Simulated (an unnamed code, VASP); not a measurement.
Rh in VASP and in the unnamed code

POSCAR

```
Rh
1.0
    2.8675279943      0.0000000000      0.0000000000
   -1.4337639972      2.3650972278      0.0000000000
    0.0000000000      0.0000000000      4.4284890000
Rh
2
Direct
    0.6666666667      0.3333333333      0.7500000000
    0.3333333333      0.6666666667      0.2500000000
```

File INCAR.step1:

```
SYSTEM = Rh
PREC = Accurate ; ENCUT = 520
ISMEAR = 0 ; SIGMA = 0.15
LREAL = .False. ; LASPH = .True.
NELM = 100 ; NBANDS = 22
GGA = PE ; ALGO = Normal
EDIFF = 1E-4 ; LWAVE = .True.
LCHARG = .False.
```

INCAR.step2

```
SYSTEM = Rh
PREC = Accurate ; ENCUT = 520
EDIFF = 1E-6 ; ISMEAR = 0
SIGMA = 0.15 ; LREAL = .False.
LASPH = .True. ; NELM = 100
ALGO = Normal ; ISIF = 2
LWAVE = .False. ; LCHARG = .True.
METAGGA = R2SCAN ; LMIXTAU = .True.
LELF = .True. ; LVHAR = .True.
NBANDS = 22 ; ISTART = 1
```

The input KPOINTS:

```
regular mesh
0
Gamma
  18 18 12
  0 0 0
```

Input for the unnamed code:

```yaml
crystal:
  lattice:
    - [2.8675279943, 0.0, 0.0]
    - [-1.4337639972, 2.3650972278, 0.0]
    - [0.0, 0.0, 4.428489]
  atoms:
    - { symbol: Rh, position: [0.6666666667, 0.3333333333, 0.75] }
    - { symbol: Rh, position: [0.3333333333, 0.6666666667, 0.25] }
basis:
  ecutwfc: 500
kpoints:
  mp_grid: { grid: [18, 18, 12] }
hamiltonian:
  xc: r2scan
scf:
  occupations: { method: gaussian, width: 0.15 }
output:
  forces: true
  stress: true
  eigenvalues: true
```

Change from the starting cell: strain +0.0500 x Voigt [1, 0, 0, 0, 0, 0], atoms carried along.

Alike in both runs: task single point; functional r2SCAN; k mesh 18 × 18 × 12; occupations gaussian, width 0.15 eV; no spin polarisation.

|  | VASP | unnamed code |
| --- | --- | --- |
| version | VASP 6.6.1 | unnamed code |
| potentials or method | VASP PAW PBE potentials, release 64 (Rh_pv) | scalar-relativistic, plane waves, PAW |
| plane-wave cutoff (eV) | 520 | 500 |
| valence electrons in the cell | 30 | 34 |

The unnamed code gave:

- gap on the k mesh at the Fermi level (eV): none
- pressure (GPa): -18.8
- traceless stress, the component that is largest in VASP (GPa): -4.89
- rms of the force components (eV/Å): 0.043

Problem. Which values does VASP return?

Solution. gap on the k mesh at the Fermi level (eV): none; pressure (GPa): -18.0; traceless stress, the component that is largest in VASP (GPa): -4.98; rms of the force components (eV/Å): 0.044.

VASP's potentials were made for PBE, not for r2SCAN. Atom by atom the forces differ by 0.001 eV/Å (rms over components). A gap of «none» marks a metal or a gap that the smearing closes. VASP's potentials hold 30 valence electrons a cell and the unnamed code's 34, so a difference there can come from the potentials and not from the codes.

Cost of the runs:

|  | VASP | unnamed code |
| --- | --- | --- |
| wall time | not given | 43 s |
| run on | 1 core | 1 thread |
| processor | Intel Xeon 8259CL | Arm Neoverse V2 |
| launch command | `mpirun -np 1 vasp_std > vasp.out` | `dft run input.yaml --threads 1 --pin off --max-ram 2560MiB --backend cpu --events-out ev --progress --plain --runs-dir out` |

Each time is that of a single run on a host shared with other jobs, which can slow it. A run may also have computed things that aren't shown. The unnamed code was a development build.
